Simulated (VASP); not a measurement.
**HoMoN2: single point with PBE**

The system is HoMoN2.

```
Ho Mo N
1.0
     3.23333    0.00000    0.00000
     0.00000    3.23333    0.00000
     0.00000    0.00000    4.58626
Ho Mo N
1 1 2
Direct
  0.00000 0.00000 0.00000
  0.50000 0.50000 0.50000
  0.50000 0.50000 0.00000
  0.00000 0.00000 0.50000
```

The cell was generated, and may not be a known phase.

```
Program             : VASP 6.6.1
Task                : single point
Functional          : PBE
Potentials or basis : VASP PAW PBE potentials, release 64 (Ho_3, Mo_sv, N), 4f in core
Cutoff              : 600 eV
k mesh              : 6 × 6 × 4
Occupations         : gaussian, width 0.1 eV
Spin                : collinear spin
Starting moments    : [0.0, 0.33, 0.02, 0.04] μB
```

```
Pressure                                              : 0.9 GPa
Net moment                                            : 0.00 μB per cell
Valence electrons inside the program's atomic spheres : Ho 9.46; Mo 12.14; N 3.71, 3.65
```

Stress tensor (GPa, compression positive):
```
 3.21  0.00  0.00
 0.00  3.21  0.00
 0.00  0.00 -3.87
```

Levels at points of the mesh, in eV from the Fermi level:
Spin up:
| k point | band 14 | band 15 | band 16 | band 17 | band 18 | band 19 | band 20 | band 21 |
| --- | --- | --- | --- | --- | --- | --- | --- | --- |
| (0.00, 0.00, 0.00) | -1.90 | -1.58 | -1.58 | -1.10 | -1.10 | -0.29 | 0.34 | 0.75 |
| (0.50, 0.00, 0.00) | -4.20 | -4.07 | -0.44 | 0.47 | 0.68 | 1.69 | 3.76 | 4.94 |
| (0.50, 0.50, 0.00) | -2.89 | -2.07 | -1.88 | -1.88 | 0.84 | 1.20 | 1.64 | 4.90 |
| (0.00, 0.00, 0.50) | -3.12 | -2.57 | -2.57 | -0.23 | -0.09 | 0.84 | 0.84 | 1.93 |
| (0.50, 0.00, 0.50) | -4.66 | -4.64 | 0.65 | 0.65 | 1.16 | 4.85 | 4.97 | 5.17 |
| (0.50, 0.50, 0.50) | -3.57 | -3.57 | 0.17 | 0.17 | 1.21 | 1.73 | 2.99 | 3.12 |
Spin down:
```csv
k point,band 14,band 15,band 16,band 17,band 18,band 19,band 20,band 21
"(0.00, 0.00, 0.00)",-1.90,-1.58,-1.58,-1.10,-1.10,-0.29,0.34,0.75
"(0.50, 0.00, 0.00)",-4.20,-4.07,-0.44,0.47,0.68,1.69,3.76,4.94
"(0.50, 0.50, 0.00)",-2.89,-2.07,-1.88,-1.88,0.84,1.20,1.64,4.90
"(0.00, 0.00, 0.50)",-3.12,-2.56,-2.56,-0.23,-0.09,0.84,0.84,1.93
"(0.50, 0.00, 0.50)",-4.66,-4.64,0.65,0.65,1.16,4.85,4.97,5.17
"(0.50, 0.50, 0.50)",-3.57,-3.57,0.17,0.17,1.21,1.73,2.99,3.12
```

It took 2.6 min on 1 thread of AMD EPYC 7R43 64-Core Processor (Zen 3), with other jobs on the host, peak memory 0.22 GiB.

Caveat: the magnetic or orbital state may not be the lowest; the stress differs along the axes, from -4 to 3 GPa; spin-orbit coupling is left out, which moves the levels of the heavy elements; the 4f electrons are frozen in the core, so they carry no moment and show no levels. With open d or f shells a metallic result of PBE can be an artefact of self-interaction; +U or a hybrid may open a gap.
